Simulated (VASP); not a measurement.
Write the native input for VASP 6.6.1 that does the following.

```yaml
Task: single point
Functional: r2SCAN
Potentials_or_basis: VASP PAW PBE potentials, release 64 (Sr_sv, Te)
Cutoff: 520 eV
k_mesh: 6 × 6 × 4
Occupations: gaussian, width 0.01 eV
Spin: no spin polarisation
Dipole_correction: no
Further_INCAR_settings: ALGO = Normal; EDIFF = 1e-06; NBANDS = 24
```

The system is SrTe.

```xyz
4
Lattice="5.6769 0.0979 0.0000 -2.7537 4.8674 0.0000 0.0000 0.0000 6.6421" Properties=species:S:1:pos:R:3 pbc="T T T"
Sr    0.0354    3.2781    1.6605
Sr    2.8879    1.6873    4.9816
Te    2.9000    1.6871    1.6605
Te    0.0233    3.2783    4.9816
```

This cell differs from its parent crystal: shear xy strain +3.5%.

One way to write it, as run:

POSCAR

```
SrTe
1.0
    5.6769462003      0.0979273220      0.0000000000
   -2.7536655516      4.8674159644      0.0000000000
    0.0000000000      0.0000000000      6.6421013135
Sr Te
2 2
Direct
    0.3296952216      0.6668389111      0.2500000000
    0.6703047784      0.3331610889      0.7500000000
    0.6724036682      0.3330748523      0.2500000000
    0.3275963318      0.6669251477      0.7500000000
```

INCAR.step1

```
SYSTEM = SrTe
PREC     = Accurate       ! precision mode
ENCUT    = 520            ! plane-wave cutoff, eV
ISMEAR   = 0              ! smearing method
SIGMA    = 0.01           ! smearing width, eV
LREAL    = .FALSE.        ! projectors in reciprocal space
LASPH    = .TRUE.         ! aspherical terms in the spheres
NELM     = 100            ! most SCF steps
NBANDS   = 24             ! bands
GGA      = PE             ! functional
ALGO     = Normal         ! electronic algorithm
EDIFF    = 1E-4           ! SCF threshold, eV
LWAVE    = .TRUE.         ! write WAVECAR
LCHARG   = .FALSE.        ! write CHGCAR
```

INCAR.step2

```
SYSTEM = SrTe
PREC     = Accurate       ! precision mode
ENCUT    = 520            ! plane-wave cutoff, eV
EDIFF    = 1E-6           ! SCF threshold, eV
ISMEAR   = 0              ! smearing method
SIGMA    = 0.01           ! smearing width, eV
LREAL    = .FALSE.        ! projectors in reciprocal space
LASPH    = .TRUE.         ! aspherical terms in the spheres
NELM     = 100            ! most SCF steps
ALGO     = Normal         ! electronic algorithm
ISIF     = 2              ! what is computed and relaxed
LWAVE    = .FALSE.        ! write WAVECAR
LCHARG   = .FALSE.        ! write CHGCAR
METAGGA  = R2SCAN         ! meta-GGA
LMIXTAU  = .TRUE.       
NBANDS   = 24             ! bands
ISTART   = 1
```

KPOINTS

```
Automatic mesh
0
G
  6 6 4
  0 0 0
```

Potentials or basis: VASP PAW PBE potentials, release 64 (Sr_sv, Te).

The run is started by

```bash
$ cat potpaw_PBE.64/Sr_sv/POTCAR potpaw_PBE.64/Te/POTCAR > POTCAR
$ cp INCAR.step1 INCAR
$ mpirun -np 1 vasp_std > vasp.out
$ cp INCAR.step2 INCAR
$ mpirun -np 1 vasp_std > vasp.out
```

Results of the run:

- Pressure: 0.1 GPa
- Band gap on the k mesh: 2.51 eV (least direct gap 2.72 eV)

Caveat: the cell differs from its parent crystal (shear xy strain +3.5%); the PAW data sets were made with another functional, which shifts forces and pressure a little; spin-orbit coupling is left out, which moves the levels of the heavy elements.

Wall time 8.9 min on 1 thread of Intel(R) Xeon(R) Platinum 8488C (Sapphire Rapids) (shared host), peak memory 0.48 GiB.
